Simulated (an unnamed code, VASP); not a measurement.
Mn in VASP and in the unnamed code

```
Mn
1.0
    -1.39405    1.39405    1.39405
     1.39405   -1.39405    1.39405
     1.39405    1.39405   -1.39405
Mn
1
Direct
  0.00000 0.00000 0.00000
```

Alike in both runs: task relaxation of cell and atoms; functional PBE; k mesh 20 × 20 × 20; occupations gaussian, width 0.1 eV; collinear spin.

|  | VASP | unnamed code |
| --- | --- | --- |
| version | VASP 6.6.1 | unnamed code |
| potentials or method | VASP PAW PBE potentials, release 64 (Mn_pv) | scalar-relativistic, plane waves, PAW |
| plane-wave cutoff (eV) | 600 | 420 |
| valence electrons in the cell | 13 | 15 |

|  | VASP | unnamed code | unnamed code less VASP |
| --- | --- | --- | --- |
| gap on the k mesh at the Fermi level, each at its own relaxed structure (eV) | none | none | - |
| net moment per atom (μB) | 0.87 | 0.85 | -0.011 |
| size of the moment on the site where the two differ most (μB) | 0.86 | 0.85 | -0.014 |
| relaxed volume (Å³/atom) | 10.94 | 10.94 | 0.000 |
| relaxed length of the cell vector where the two differ most in proportion (Å) | 2.422 | 2.422 | 0.0000 |

Site moments also hang on the region over which each program counts them. A gap of «none» marks a metal or a gap that the smearing closes. VASP's potentials hold 13 valence electrons a cell and the unnamed code's 15, so a difference there can come from the potentials and not from the codes.

Run times:

|  | VASP | unnamed code |
| --- | --- | --- |
| wall time | not given | 22 s |
| run on | 1 core | 1 thread |
| processor | virtual AMD Turin | Arm Neoverse V2 |
| launch command | `mpirun -np 1 vasp_std > vasp.out` | `dft run input.yaml --threads 1 --pin off --max-ram 2560MiB --backend cpu --events-out ev --progress --plain --runs-dir out` |

Each run was timed once on a shared host, so it is rough. The unnamed code's time covers its whole relaxation, of 4 steps. The unnamed code was a development build.
